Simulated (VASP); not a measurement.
Si12N16O (a cell with a defect), 29 atoms in the cell. The cell holds a defect, 29 atoms: a = 7.663 Å, b = 7.663 Å, c = 5.852 Å, α = 90.00°, β = 90.00°, γ = 120.00°. 

```yaml
Program: VASP 6.6.1
Task: single point
Functional: PBE
Potentials_or_basis: VASP PAW PBE potentials, release 64 (Si, N, O)
Cutoff: 520 eV
k_mesh: 1 × 1 × 1, shifted
Occupations: fermi-dirac, width 0.01 eV
Spin: no spin polarisation
Dipole_correction: no
Charge: -2
Further_INCAR_settings: LREAL = Auto; ALGO = Normal; EDIFF = 1e-06; NBANDS = 87; ISYM = -1; NELECT = 136.0
```

Potentials or basis: VASP PAW PBE potentials, release 64 (Si, N, O).

Launch:

```bash
$ cat potpaw_PBE.64/Si/POTCAR potpaw_PBE.64/N/POTCAR potpaw_PBE.64/O/POTCAR > POTCAR
$ mpirun -np 1 vasp_std > vasp.out
```

Hardware: 1 thread of AMD EPYC 7R43 64-Core Processor (Zen 3), on a shared host.

Q: Estimate the wall time of this run.

A: It took 2.8 min on 1 thread of AMD EPYC 7R43 64-Core Processor (Zen 3) (shared host), peak memory 0.36 GiB. Counts: scf iterations 17, k points 1.
